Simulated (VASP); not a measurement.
# Be4Cd3 (Pm-3m) in VASP: notebook

Runs on Be4Cd3. Level: PBE. Tasks: single point.

All numbers are computed with VASP 6.6.1; they aren't measurements. Logs are shortened: lines on timing, memory, paths and dates and some standing lists are left out, and cuts for length are marked.

### 1 The cell of the first run

Symmetry: Pm-3m, No. 221, cubic system. The conventional cell has a = 4.824 Å, b = 4.824 Å, c = 4.824 Å, α = 90.00°, β = 90.00°, γ = 90.00°. Be (site symmetry 4/mmm) has 4 Cd at 2.41 Å within 3.2 Å. Be (site symmetry m-3m) has 6 Cd at 2.41 Å within 3.2 Å. Within 3.2 Å of Cd (site symmetry 4/mmm) lie 6 Be at 2.41 Å.

The cell was generated, and may not be a known phase.

### 2 Single point, PBE

The input, INCAR:

```
PREC = Accurate
ENCUT = 600
EDIFF = 1E-6
ISMEAR = 0
SIGMA = 0.1
LREAL = F
LASPH = T
NELM = 120
ALGO = Normal
ISIF = 2
LWAVE = F
LCHARG = T
GGA = PE
LELF = T
LVHAR = T
NBANDS = 31
GGA_COMPAT = F
```

The input, KPOINTS:

```
Automatic mesh
0
Gamma
  4 4 4
```

The input, POSCAR:

```
Be4Cd3
1.0
    4.8243515300      0.0000000000      0.0000000000
    0.0000000000      4.8243515300      0.0000000000
    0.0000000000      0.0000000000      4.8243515300
Be Cd
4 3
Direct
    0.5000000000      0.0000000000      0.0000000000
    0.0000000000      0.5000000000      0.0000000000
    0.0000000000      0.0000000000      0.5000000000
    0.5000000000      0.5000000000      0.5000000000
    0.0000000000      0.5000000000      0.5000000000
    0.5000000000      0.0000000000      0.5000000000
    0.5000000000      0.5000000000      0.0000000000
```

Potentials or basis: VASP PAW PBE potentials, release 64 (Be, Cd).

On the command line:

```sh
cat potpaw_PBE.64/Be/POTCAR potpaw_PBE.64/Cd/POTCAR > POTCAR
mpirun -np 1 vasp_std > vasp.out
```

OUTCAR:

```text
PREC = Accurate
   ENCUT = 600
   EDIFF = 1E-6
   ISMEAR = 0
   LREAL = F
   LASPH = T
   NELM = 120
   ISIF = 2
   GGA = PE

 ion  position               nearest neighbor table
   1  0.500  0.000  0.000-   6 2.41   7 2.41   6 2.41   7 2.41
   2  0.000  0.500  0.000-   5 2.41   7 2.41   5 2.41   7 2.41
   3  0.000  0.000  0.500-   5 2.41   6 2.41   5 2.41   6 2.41
   4  0.500  0.500  0.500-   5 2.41   6 2.41   7 2.41   7 2.41   6 2.41   5 2.41
   5  0.000  0.500  0.500-   2 2.41   3 2.41   4 2.41   2 2.41   3 2.41   4 2.41   7 3.41   7 3.41
                             6 3.41   6 3.41   6 3.41   7 3.41   7 3.41   6 3.41
   6  0.500  0.000  0.500-   1 2.41   3 2.41   4 2.41   1 2.41   4 2.41   3 2.41   7 3.41   7 3.41
                             5 3.41   7 3.41   7 3.41   5 3.41   5 3.41   5 3.41
   7  0.500  0.500  0.000-   1 2.41   2 2.41   4 2.41   4 2.41   1 2.41   2 2.41   5 3.41   6 3.41
                             6 3.41   6 3.41   6 3.41   5 3.41   5 3.41   5 3.41

  LATTYP: Found a simple cubic cell.
 ALAT       =     4.8243515300

  Lattice vectors:

 A1 = (   4.8243515300,   0.0000000000,   0.0000000000)
 A2 = (   0.0000000000,   4.8243515300,   0.0000000000)
 A3 = (   0.0000000000,   0.0000000000,   4.8243515300)

Analysis of symmetry for initial positions (statically):
=====================================================================
 Subroutine PRICEL returns:
 Original cell was already a primitive cell.

 Routine SETGRP: Setting up the symmetry group for a
 simple cubic supercell.

 Subroutine GETGRP returns: Found 48 space group operations
 (whereof 48 operations were pure point group operations)
 out of a pool of 48 trial point group operations.

The static configuration has the point symmetry O_h .

Analysis of symmetry for dynamics (positions and initial velocities):
=====================================================================
 Subroutine PRICEL returns:
 Original cell was already a primitive cell.

 Routine SETGRP: Setting up the symmetry group for a
 simple cubic supercell.

 Subroutine GETGRP returns: Found 48 space group operations
 (whereof 48 operations were pure point group operations)
 out of a pool of 48 trial point group operations.

The dynamic configuration has the point symmetry O_h .

 Subroutine INISYM returns: Found 48 space group operations
 (whereof 48 operations are pure point group operations),
 and found     1 'primitive' translations

----------------------------------------------------------------------------------------

                                     Primitive cell

[... 91 lines left out ...]
   ISIF   =      2    stress and relaxation
   ISYM   =      2    0-nonsym 1-usesym 2-fastsym
   POTIM  = 0.5000    time-step for ionic-motion
   TEBEG  =    0.0;   TEEND  =   0.0 temperature during run
   PSTRESS=    0.0 pullay stress
   NELECT =      44.0000    total number of electrons
   NUPDOWN=      -1.0000    fix difference up-down
   EMIN   =  10.00;   EMAX   =-10.00  energy-range for DOS
   EFERMI =   0.00;   METHOD = LEGACY
   ISMEAR =     0;   SIGMA  =   0.10  broadening in eV -4-tet -1-fermi 0-gaus
   EFERMI_NEDOS =   21; number of points for ismear=-14 and -15
   IALGO  =     38    algorithm
   IMIX   =      4    mixing-type and parameters
     AMIX     =   0.40;   BMIX     =  1.00
     AMIX_MAG =   1.60;   BMIX_MAG =  1.00
  volume/ion in A,a.u.               =      16.04       108.25
  Fermi-wavevector in a.u.,A,eV,Ry     =   1.197991  2.263874 19.526833  1.435182
  Thomas-Fermi vector in A             =   2.333891
   LORBIT       =      0    0 simple, 1 ext, 2 COOP (PROOUT), +10 PAW based schemes
   GGA     = PE    functional components
   LHFCALC =     F    Hartree Fock is set to
   AEXX    =    0.0000 exact exchange contribution
   IVDW    =     0    specifies the selected vdW correction
   LEPSILON=     F    determine dielectric tensor
   LRPA    =     F    only Hartree local field effects (RPA)
 non-spin polarized calculation
 Gauss-broadening in eV      SIGMA  =   0.10
  energy-cutoff  :      600.00
  volume of cell :      112.28
 maximum number of plane-waves:      3840
 NGX is ok and might be reduce to    40

 number of electron      43.9999981 magnetization

 Free energy of the ion-electron system (eV)
  ---------------------------------------------------
  ext. energy  EPLUGINS =         0.00000000
  ---------------------------------------------------
  free energy    TOTEN  =       -10.09302421 eV

  energy without entropy =      -10.07456347  energy(sigma->0) =      -10.08379384

 E-fermi :   3.4761     XC(G=0): -10.1870

 val. band max:        3.3863957388   @ k =   0.5000   0.5000   0.0000
 cond. band min:       3.4938159093   @ k =   0.2500   0.0000   0.0000
 fundamental gap:      0.1074201704
 Fermi energy:         3.4761038636

 k-point     1 :       0.0000    0.0000    0.0000
  band No.  band energies     occupation
      1      -6.9230      2.00000
      2      -6.5218      2.00000
      3      -6.5218      2.00000
      4      -6.2980      2.00000
      5      -6.2980      2.00000
      6      -6.2980      2.00000
[... 329 lines left out ...]
     30       9.1938      0.00000
     31       9.1939      0.00000

------------------------ aborting loop because EDIFF is reached ----------------------------------------

  FORCE on cell =-STRESS in cart. coord.  units (eV):
  Direction    XX          YY          ZZ          XY          YZ          ZX
  --------------------------------------------------------------------------------------
  -------------------------------------------------------------------------------------
  Total        6.4185190      6.4185190      6.4185190      0.0000000     -0.0000000      0.0000000
  in kB       91.5858908     91.5858908     91.5858908      0.0000000     -0.0000000      0.0000000
  external PRESSURE =      91.5858908 kB  Pullay stress =       0.0000000 kB

 VOLUME and BASIS-vectors are now :
 -----------------------------------------------------------------------------
  energy-cutoff  :      600.00
  volume of cell :      112.28
      direct lattice vectors                 reciprocal lattice vectors
     4.824351530  0.000000000  0.000000000     0.207281744  0.000000000  0.000000000
     0.000000000  4.824351530  0.000000000     0.000000000  0.207281744  0.000000000
     0.000000000  0.000000000  4.824351530     0.000000000  0.000000000  0.207281744

 POSITION                                       TOTAL-FORCE (eV/Angst)
 -----------------------------------------------------------------------------------
      2.41218      0.00000      0.00000         0.000000      0.000000      0.000000
      0.00000      2.41218      0.00000         0.000000      0.000000      0.000000
      0.00000      0.00000      2.41218         0.000000      0.000000      0.000000
      2.41218      2.41218      2.41218         0.000000      0.000000      0.000000
      0.00000      2.41218      2.41218         0.000000      0.000000      0.000000
      2.41218      0.00000      2.41218         0.000000      0.000000      0.000000
      2.41218      2.41218      0.00000         0.000000      0.000000      0.000000
 -----------------------------------------------------------------------------------
    total drift:                               -0.000000     -0.000000     -0.000000

  FREE ENERGIE OF THE ION-ELECTRON SYSTEM (eV)
  ---------------------------------------------------
  free  energy   TOTEN  =       -10.0930242075 eV

  energy  without entropy=      -10.0745634673  energy(sigma->0) =      -10.08379384
```

Run time: 48 s. Hardware: 1 thread of Intel Xeon 8481C, shared host; peak memory 0.25 GiB.

What came out:

```
Free energy            : -10.0930 eV
Pressure               : 9.2 GPa
Band gap on the k mesh : zero (bands 22 and 23 overlap by 1.46 eV)
```

Caveat: the cell stands under pressure.

### 3 Single point, PBE

This run uses another cell than the first one, of 18.22 Å³/atom.

The input, INCAR:

```
PREC = Accurate
ENCUT = 600
EDIFF = 1E-6
ISMEAR = -1
SIGMA = 0.1
LREAL = False
LASPH = True
NELM = 120
ALGO = Normal
ISIF = 2
LWAVE = False
LCHARG = False
GGA = PE
NBANDS = 31
GGA_COMPAT = False
```

The input, KPOINTS:

```
regular mesh
0
Gamma
  8 8 8
```

Changes to POSCAR since step 2:

```diff
@@ -2,5 +2,5 @@
 1.0
-    4.8243515300      0.0000000000      0.0000000000
-    0.0000000000      4.8243515300      0.0000000000
-    0.0000000000      0.0000000000      4.8243515300
+    5.0335304425      0.0000000000      0.0000000000
+    0.0000000000      5.0335304425      0.0000000000
+    0.0000000000      0.0000000000      5.0335304425
 Be Cd
```

Potentials or basis: VASP PAW PBE potentials, release 64 (Be, Cd).

On the command line:

```sh
cat potpaw_PBE.64/Be/POTCAR potpaw_PBE.64/Cd/POTCAR > POTCAR
mpirun -np 1 vasp_std > vasp.out
```

It took 2.2 min on 1 thread of Intel Xeon 8481C, shared host; peak memory 0.32 GiB.

Results (log left out):

```yaml
Free_energy: -10.4328 eV
Pressure: 0.2 GPa
Band_gap_on_the_k_mesh: zero (bands 22 and 23 overlap by 1.26 eV)
```

Levels at points of the mesh, in eV from the Fermi level:
| k point | band 20 | band 21 | band 22 | band 23 | band 24 | band 25 |
| --- | --- | --- | --- | --- | --- | --- |
| (0.00, 0.00, 0.00) | -2.29 | -2.29 | -0.06 | 0.86 | 0.86 | 0.86 |
| (0.50, 0.00, 0.00) | -1.78 | -0.79 | -0.69 | -0.69 | -0.11 | 0.23 |
| (0.50, 0.50, 0.00) | -0.23 | -0.21 | -0.12 | -0.12 | 0.48 | 0.48 |
| (0.50, 0.50, 0.50) | -3.66 | -3.66 | -3.66 | -0.94 | 5.04 | 5.04 |

The gap in the log of VASP goes by the Fermi energy; the results here count the filled bands.